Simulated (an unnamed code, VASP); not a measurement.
**Two plane-wave programs on Hg**

File INCAR:

```
ALGO = Normal
EDIFF = 1E-6
ENCUT = 550
GGA_COMPAT = F
ISIF = 2
ISMEAR = 0
LASPH = T
LCHARG = T
LELF = T
LREAL = F
LVHAR = T
LWAVE = F
NBANDS = 16
NELM = 120
PREC = Accurate
SIGMA = 0.15
```

KPOINTS

```
k-points
0
Gamma
  18 18 18
```

Contents of POSCAR:

```
Hg
1.0
    1.7349945364      1.0074662309      2.2340000000
   -1.7250063742      0.9901662263      2.2340000000
   -0.0099881623     -1.9976324571      2.2340000000
Hg
1
Direct
    0.0000000000      0.0000000000      0.0000000000
```

Input for the unnamed code:

```yaml
crystal:
  lattice:
    - [1.7349945364, 1.0074662309, 2.234]
    - [-1.7250063742, 0.9901662263, 2.234]
    - [-0.0099881623, -1.9976324571, 2.234]
  atoms:
    - { symbol: Hg, position: [0.0, 0.0, 0.0] }
basis:
  ecutwfc: 420
kpoints:
  mp_grid: { grid: [18, 18, 18] }
hamiltonian:
  xc: lda
scf:
  occupations: { method: gaussian, width: 0.15 }
output:
  forces: true
  stress: true
  eigenvalues: true
```

Change from the starting cell: strain +0.0100 x Voigt [0, 0, 0, 0, 0, 1], atoms carried along.

Alike in both runs: task single point; functional LDA; k mesh 18 × 18 × 18; occupations gaussian, width 0.15 eV; no spin polarisation.

|  | VASP | unnamed code |
| --- | --- | --- |
| version | VASP 6.6.1 | unnamed code |
| potentials or method | VASP PAW LDA potentials, release 64 (Hg_sv_GW) | scalar-relativistic, plane waves, PAW |
| plane-wave cutoff (eV) | 550 | 420 |
| valence electrons in the cell | 20 | 20 |

|  | VASP | unnamed code | unnamed code less VASP |
| --- | --- | --- | --- |
| gap on the k mesh at the Fermi level (eV) | none | none | - |
| pressure (GPa) | -1.7 | -1.7 | +0.09 |
| traceless stress, the component that is largest in VASP (GPa) | -0.86 | -0.99 | -0.127 |

LDA's correlation is that of Perdew and Zunger in VASP and of Perdew and Wang (1992) in the unnamed code. A gap of «none» marks a metal or a gap that the smearing closes.

Spin-orbit coupling is off throughout.
